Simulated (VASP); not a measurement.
Input of a VASP 6.6.1 run:

Contents of INCAR:

```
SYSTEM = BC62
  PREC = Accurate
  ENCUT = 520
  EDIFF = 1E-6
  ISMEAR = -1
  SIGMA = 0.02
  LREAL = Auto
  LASPH = .TRUE.
  NELM = 100
  ALGO = Normal
  ISIF = 2
  LWAVE = .FALSE.
  LCHARG = .FALSE.
  GGA = PE
  IVDW = 12
  NELECT = 252.0
  NBANDS = 162
```

The input KPOINTS:

```
regular mesh
0
G
  2 2 2
  0 0 0
```

Contents of POSCAR:

```
BC62
1.0
    7.1400000000      0.0000000000      0.0000000000
    0.0000000000      7.1400000000      0.0000000000
    0.0000000000      0.0000000000      7.1400000000
C B
62 1
Direct
    0.4993934174      0.0028505602     -0.0005718487
    0.6249326331      0.1257687675      0.1223138655
    0.7502746499      0.2509099440     -0.0013259104
    0.8762892157      0.3739285714      0.1246491597
    0.7465106443     -0.0032476190      0.2387442577
    0.8691722689      0.1194463585      0.3722634454
    0.0006575630      0.0005689076     -0.0013623249
    0.1237196078      0.1265389356      0.1246892157
    0.2506317927      0.2521680672      0.0012922969
    0.3768264706      0.3782743697      0.1275063025
    0.5026630252      0.5055242297      0.0059208683
    0.6362039216      0.6282987395      0.1287018207
    0.7526850140      0.7496841737     -0.0005516807
    0.8756033613      0.8752236695      0.1223032213
    0.2487974790      0.0028406162      0.2500484594
    0.3716927171      0.1257540616      0.3755819328
    0.4999385154      0.2503817927      0.2505883754
    0.6244022409      0.3743710084      0.3750661064
    0.7526718487      0.4989851541      0.2500168067
    0.8755204482      0.6218731092      0.3755365546
    0.4881151261     -0.0032166667      0.4971994398
    0.6216159664      0.1194683473      0.6198537815
    0.7475500000      0.2466130252      0.4982131653
    0.8737208683      0.3726987395      0.6243976190
    0.7474788515     -0.0022068627      0.7469390756
    0.8737103641      0.1239992997      0.8730308123
    0.0018745098      0.5008330532      0.0011862745
    0.1279586835      0.6270130252      0.1273922969
    0.2550847339      0.7529221289      0.0057481793
    0.3777627451      0.8864133053      0.1284133053
   -0.0008425770      0.2493948179      0.2495245098
    0.1252035014      0.3754628852      0.3760732493
    0.2551693277      0.5054376751      0.2533389356
    0.3778924370      0.6281404762      0.3868733894
   -0.0037256303     -0.0022392157      0.4981075630
    0.1223749300      0.1239537815      0.6243396359
    0.2480095238      0.2508620448      0.5009292717
    0.3739715686      0.3738978992      0.6269707283
    0.4993205882      0.4989477591      0.5033212885
    0.6248494398      0.6218661064      0.6261547619
    0.7461320728      0.7383630252      0.4967893557
    0.8689626050      0.8719036415      0.6196207283
    0.2479962185      0.0005410364      0.7512820728
    0.3740303922      0.1265410364      0.8743655462
    0.4988668067      0.2494263305      0.7498546218
    0.6254023810      0.3755396359      0.8759219888
    0.7502371148      0.4983250700      0.7512763305
    0.8762282913      0.6243119048      0.8742959384
    0.0001725490      0.7501495798      0.2505373950
    0.1241588235      0.8746225490      0.3750382353
    0.0006039216      0.4982988796      0.5009212885
    0.1236196078      0.6242913165      0.6269105042
    0.2487789916      0.7496427171      0.5033259104
    0.3716736695      0.8751857143      0.6262240896
   -0.0008788515      0.2493901961      0.7497654062
    0.1251724090      0.3754166667      0.8758420168
    0.2505246499      0.5008298319      0.7525612045
    0.3767392157      0.6270376751      0.8786474790
    0.4998862745      0.7501478992      0.7508191877
    0.6243970588      0.8746446779      0.8748023810
   -0.0010313725      0.7491572829      0.7496358543
    0.1251028011      0.8756796919      0.8757463585
    0.5625585434      0.8118542017      0.3129540616
```

Potentials or basis: VASP PAW PBE potentials, release 64 (C, B).

Run with:

```console
$ cat potpaw_PBE.64/C/POTCAR potpaw_PBE.64/B/POTCAR > POTCAR
$ mpirun -np 1 vasp_std > vasp.out
```

(1) Estimate the dispersion energy per atom.

(2) Predict the largest force.

Results:

(1) -0.189 eV.

(2) 0.034 eV/Å.

Caveat: the k points lie up to 0.44 Å⁻¹ apart, too coarse for converged energies and pressures of a metal; the cell carries a net charge on a neutralising background, which shifts energy and pressure.

Timing: the PBE+D3(BJ) single point behind this (63 atoms in its input) needed 25 min of wall time on one MPI rank of Intel Xeon 8259CL. The host was shared with other jobs.
